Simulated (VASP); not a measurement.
# SbPbS2 (P1) in VASP: single point with PBE

Aim: the single point of SbPbS2 with PBE.

Everything below comes from runs of VASP 6.6.1. Logs are shortened: lines on timing, memory, paths and dates and some standing lists are left out, and cuts for length are marked.

## 1. The cell of the first run

The typed cell holds 4 atoms: a = 4.414 Å, b = 6.345 Å, c = 6.571 Å, α = 36.91°, β = 90.36°, γ = 91.19°.

## 2. Single point, PBE (atoms moved at random and the cell strained at random)

Input file INCAR:

```
ALGO = Normal ; EDIFF = 1E-6
ENCUT = 520 ; GGA = PE
ISIF = 2 ; ISMEAR = 0
LASPH = True ; LCHARG = True
LELF = True ; LREAL = False
LVHAR = True ; LWAVE = False
NBANDS = 24 ; NELM = 100
PREC = Accurate ; SIGMA = 0.1
```

Input file KPOINTS:

```
k-points
0
Gamma
  8 10 10
```

Input file POSCAR:

```
SbPbS2
1.0
    4.4136154416     -0.0494175174     -0.0319432085
   -0.0672605921      1.8669421613      6.0637437476
   -0.0216347450     -2.2253911013      6.1826642876
Sb Pb S
1 1 2
Direct
    0.0043997334      0.1392633662      0.1268466718
    0.5091092415      0.8965272224      0.8711438866
    0.4857270693      0.6252837162      0.6560656147
    0.0007662850      0.3389231725      0.3459463495
```

Potentials or basis: VASP PAW PBE potentials, release 64 (Sb, Pb_d, S).

Launch:

```console
$ cat potpaw_PBE.64/Sb/POTCAR potpaw_PBE.64/Pb_d/POTCAR potpaw_PBE.64/S/POTCAR > POTCAR
$ mpirun -np 1 vasp_std > vasp.out
```

OUTCAR:

```text
EDIFF = 1E-6
   ENCUT = 520
   GGA = PE
   ISIF = 2
   ISMEAR = 0
   LASPH = True
   LREAL = False
   NELM = 100
   PREC = Accurate

 ion  position               nearest neighbor table
   1  0.004  0.139  0.127-   4 2.57   3 2.85   3 3.04   3 3.05   3 3.10   2 3.73   2 3.81
   2  0.509  0.897  0.871-   4 2.97   3 2.97   4 3.06   4 3.08   4 3.09   1 3.73   1 3.81
   3  0.486  0.625  0.656-   1 2.85   2 2.97   1 3.04   1 3.05   1 3.10
   4  0.001  0.339  0.346-   1 2.57   2 2.97   2 3.06   2 3.08   2 3.09

  LATTYP: Found a triclinic cell.
 ALAT       =     4.0943150031
 B/A-ratio  =     2.1794216238
 C/A-ratio  =     4.2234609761
 COS(alpha) =     0.0010571411
 COS(beta)  =     0.6634392078
 COS(gamma) =     0.7282070293

  Lattice vectors:

 A1 = (   0.0456258471,  -4.0923332626,   0.1189205400)
 A2 = (   0.0239911021,  -6.3177243639,   6.3015848276)
 A3 = (  -4.1878425632, -11.8691333304, -11.8577032067)

Analysis of symmetry for initial positions (statically):
=====================================================================
 Subroutine PRICEL returns:
 Original cell was already a primitive cell.

 Routine SETGRP: Setting up the symmetry group for a
 triclinic supercell.

 Subroutine GETGRP returns: Found  1 space group operations
 (whereof  1 operations were pure point group operations)
 out of a pool of  2 trial point group operations.

The static configuration has the point symmetry C_1 .

Analysis of symmetry for dynamics (positions and initial velocities):
=====================================================================
 Subroutine PRICEL returns:
 Original cell was already a primitive cell.

 Routine SETGRP: Setting up the symmetry group for a
 triclinic supercell.

 Subroutine GETGRP returns: Found  1 space group operations
 (whereof  1 operations were pure point group operations)
 out of a pool of  2 trial point group operations.

The dynamic configuration has the point symmetry C_1 .

 Subroutine INISYM returns: Found  1 space group operations
 (whereof  1 operations are pure point group operations),
 and found     1 'primitive' translations

----------------------------------------------------------------------------------------

                                     Primitive cell

  volume of cell :     110.4830

  direct lattice vectors                    reciprocal lattice vectors
     4.413615442 -0.049417517 -0.031943209     0.226612919  0.002576524  0.001720373
    -0.067260592  1.866942161  6.063743748     0.003408832  0.246981059  0.088910407
    -0.021634745 -2.225391101  6.182664288    -0.002172452 -0.242217187  0.074551198

  length of vectors
     4.414007672  6.344996868  6.571009915     0.226634096  0.262519189  0.253439867

  position of ions in fractional coordinates (direct lattice)
     0.004399733  0.139263366  0.126846672
     0.509109241  0.896527222  0.871143887
     0.485727069  0.625283716  0.656065615
     0.000766285  0.338923173  0.345946349

  ion indices of the primitive-cell ions
   primitive index   ion index
                 1           1
                 2           2
                 3           3
                 4           4

----------------------------------------------------------------------------------------

 KPOINTS: k-points

Automatic generation of k-mesh.
 Grid dimensions read from file:
 generate k-points for:    8   10   10

 Generating k-lattice:

  Cartesian coordinates                     Fractional coordinates (reciprocal lattice)
     0.028326615  0.000322065  0.000215047     0.125000000  0.000000000  0.000000000
     0.000340883  0.024698106  0.008891041     0.000000000  0.100000000  0.000000000
    -0.000217245 -0.024221719  0.007455120    -0.000000000  0.000000000  0.100000000

  Length of vectors
     0.028329262  0.026251919  0.025343987

  Shift w.r.t. Gamma in fractional coordinates (k-lattice)
     0.000000000  0.000000000  0.000000000

 Subroutine IBZKPT returns following result:
 ===========================================

 Found    404 irreducible k-points:

 Following reciprocal coordinates:
            Coordinates               Weight
  0.000000  0.000000  0.000000      1.000000
  0.125000  0.000000 -0.000000      2.000000
  0.250000  0.000000 -0.000000      2.000000
  0.375000  0.000000 -0.000000      2.000000
  0.500000  0.000000 -0.000000      1.000000
  0.000000  0.100000 -0.000000      2.000000
[... 16 lines left out ...]
  0.125000  0.300000 -0.000000      2.000000
  0.250000  0.300000 -0.000000      2.000000
 [... further k-points ...]
   k-points           NKPTS =    404   k-points in BZ     NKDIM =    404   number of bands    NBANDS=     24
   number of dos      NEDOS =    301   number of ions     NIONS =      4
   total plane-waves  NPLWV =  86400
   dimension x,y,z NGX =    36 NGY =   48 NGZ =   50
   dimension x,y,z NGXF=    72 NGYF=   96 NGZF=  100
   ions per type =               1   1   2
   NGX,Y,Z   is equivalent  to a cutoff of  13.56, 12.58, 12.65 a.u.
   NGXF,Y,Z  is equivalent  to a cutoff of  27.12, 25.15, 25.30 a.u.
 SYSTEM =  unknown system
   PREC   = accura    normal or accurate (medium, high low for compatibility)
   ISTART =      0    job   : 0-new  1-cont  2-samecut
   ICHARG =      2    charge: 1-file 2-atom 10-const
   ISPIN  =      1    spin polarized calculation?
   LNONCOLLINEAR =      F non collinear calculations
   LSORBIT =      F    spin-orbit coupling
   LASPH  =      T    aspherical Exc in radial PAW
   ENCUT  =  520.0 eV  38.22 Ry    6.18 a.u.   8.21 11.80 12.22*2*pi/ulx,y,z
   NELM   =    100;   NELMIN=  2; NELMDL= -5     # of ELM steps
   EDIFF  = 0.1E-05   stopping-criterion for ELM
   LREAL  =      F    real-space projection
   EDIFFG = 0.1E-04   stopping-criterion for IOM
   NSW    =      0    number of steps for IOM
   IBRION =     -1    ionic relax: 0-MD 1-quasi-New 2-CG
   NFREE  =      0    steps in history (QN), initial steepest desc. (CG)
   ISIF   =      2    stress and relaxation
   ISYM   =      2    0-nonsym 1-usesym 2-fastsym
   POTIM  = 0.5000    time-step for ionic-motion
   TEBEG  =    0.0;   TEEND  =   0.0 temperature during run
   PSTRESS=    0.0 pullay stress
   NELECT =      31.0000    total number of electrons
   NUPDOWN=      -1.0000    fix difference up-down
   EMIN   =  10.00;   EMAX   =-10.00  energy-range for DOS
   EFERMI =   0.00;   METHOD = LEGACY
   ISMEAR =     0;   SIGMA  =   0.10  broadening in eV -4-tet -1-fermi 0-gaus
   EFERMI_NEDOS =   21; number of points for ismear=-14 and -15
   IALGO  =     38    algorithm
   IMIX   =      4    mixing-type and parameters
     AMIX     =   0.40;   BMIX     =  1.00
     AMIX_MAG =   1.60;   BMIX_MAG =  1.00
  volume/ion in A,a.u.               =      27.62       186.39
  Fermi-wavevector in a.u.,A,eV,Ry     =   1.071758  2.025330 15.628550  1.148666
  Thomas-Fermi vector in A             =   2.207508
   LORBIT       =      0    0 simple, 1 ext, 2 COOP (PROOUT), +10 PAW based schemes
   GGA     = PE    functional components
   LHFCALC =     F    Hartree Fock is set to
   AEXX    =    0.0000 exact exchange contribution
   IVDW    =     0    specifies the selected vdW correction
   LEPSILON=     F    determine dielectric tensor
   LRPA    =     F    only Hartree local field effects (RPA)
 non-spin polarized calculation
 Gauss-broadening in eV      SIGMA  =   0.10
  energy-cutoff  :      520.00
  volume of cell :      110.48
 maximum number of plane-waves:      2995
 NGX is ok and might be reduce to    36
   NGX = 17   NGY = 23   NGZ = 25

 number of electron      31.0000003 magnetization

 Free energy of the ion-electron system (eV)
  ---------------------------------------------------
  ext. energy  EPLUGINS =         0.00000000
  ---------------------------------------------------
  free energy    TOTEN  =       -16.72076503 eV

  energy without entropy =      -16.70814648  energy(sigma->0) =      -16.71445575

 E-fermi :   5.7129     XC(G=0):  -9.3376

 val. band max:        5.7124955767   @ k =  -0.2500   0.4000   0.3000
 cond. band min:       5.7207064834   @ k =  -0.2500   0.2000   0.5000
 fundamental gap:      0.0082109068
 Fermi energy:         5.7129142120

 k-point     1 :       0.0000    0.0000    0.0000
  band No.  band energies     occupation
      1     -11.8498      2.00000
      2     -11.8115      2.00000
      3     -11.7922      2.00000
      4     -11.7845      2.00000
      5     -11.7740      2.00000
      6      -8.4336      2.00000
[... 16 lines left out ...]
     23      11.0796      0.00000
     24      11.8402      0.00000

 k-point     2 :       0.1250    0.0000   -0.0000
  band No.  band energies     occupation
      1     -11.8488      2.00000
      2     -11.8063      2.00000
      3     -11.7943      2.00000
      4     -11.7845      2.00000
      5     -11.7755      2.00000
      6      -8.3585      2.00000
[... 16 lines left out ...]
     23      11.2247      0.00000
     24      11.9937      0.00000

 k-point     3 :       0.2500    0.0000   -0.0000
  band No.  band energies     occupation
      1     -11.8463      2.00000
      2     -11.7996      2.00000
      3     -11.7941      2.00000
      4     -11.7848      2.00000
      5     -11.7786      2.00000
      6      -8.1448      2.00000
[... 16 lines left out ...]
     23      11.7431      0.00000
     24      12.5322      0.00000
[... 514 lines left out ...]
 k-point    23 :       0.1250    0.3000   -0.0000
  band No.  band energies     occupation
      1     -11.8183      2.00000
      2     -11.8081      2.00000
      3     -11.7984      2.00000
      4     -11.7937      2.00000
      5     -11.7749      2.00000
      6      -7.8636      2.00000
[... 16 lines left out ...]
     23      11.9893      0.00000
     24      12.7846      0.00000

 k-point    24 :       0.2500    0.3000   -0.0000
  band No.  band energies     occupation
      1     -11.8329      2.00000
      2     -11.8055      2.00000
      3     -11.7961      2.00000
      4     -11.7851      2.00000
      5     -11.7783      2.00000
      6      -7.6821      2.00000
[... 16 lines left out ...]
     23      12.4534      0.00000
     24      13.1842      0.00000

 [... further k-points ...]

------------------------ aborting loop because EDIFF is reached ----------------------------------------

  FORCE on cell =-STRESS in cart. coord.  units (eV):
  Direction    XX          YY          ZZ          XY          YZ          ZX
  --------------------------------------------------------------------------------------
  -------------------------------------------------------------------------------------
  Total       -2.8562082     -2.6242441     -2.0891772      0.2874358      0.4151750      0.0651503
  in kB      -41.4195086    -38.0556645    -30.2963536      4.1682709      6.0206906      0.9447811
  external PRESSURE =     -36.5905089 kB  Pullay stress =       0.0000000 kB

 VOLUME and BASIS-vectors are now :
 -----------------------------------------------------------------------------
  energy-cutoff  :      520.00
  volume of cell :      110.48
      direct lattice vectors                 reciprocal lattice vectors
     4.413615442 -0.049417517 -0.031943209     0.226612919  0.002576524  0.001720373
    -0.067260592  1.866942161  6.063743748     0.003408832  0.246981059  0.088910407
    -0.021634745 -2.225391101  6.182664288    -0.002172452 -0.242217187  0.074551198

 POSITION                                       TOTAL-FORCE (eV/Angst)
 -----------------------------------------------------------------------------------
      0.00731     -0.02250      1.62857         0.058772      0.007128      0.294304
      2.16786     -0.29003     10.80604        -0.019774      0.016715     -0.340576
      2.08756     -0.31664      7.83228        -0.059252     -0.156738      0.102905
     -0.02690     -0.13715      4.19399         0.020253      0.132895     -0.056633
 -----------------------------------------------------------------------------------
    total drift:                               -0.000563     -0.000219     -0.000581

  FREE ENERGIE OF THE ION-ELECTRON SYSTEM (eV)
  ---------------------------------------------------
  free  energy   TOTEN  =       -16.7207650327 eV

  energy  without entropy=      -16.7081464761  energy(sigma->0) =      -16.71445575
```

It took 16 min on 1 thread of Intel Xeon Platinum 8375C at 2.90GHz (Ice Lake), shared host; peak memory 1.1 GiB.

What came out:

* Free energy: -16.7208 eV
* Pressure: -3.7 GPa
* Largest force: 0.342 eV/Å
* Band gap on the k mesh: zero (an odd number of electrons rules out a gap without spin polarisation)

Forces in eV/Å, atoms in the order of the input:
```
Sb   0.059  0.007  0.294
Pb  -0.020  0.017 -0.341
S   -0.059 -0.157  0.103
S    0.020  0.133 -0.057
```

Caveat: the cell differs from its parent crystal (atoms moved at random and the cell strained at random); the cell stands under tension; spin-orbit coupling is left out, which moves the levels of the heavy elements.
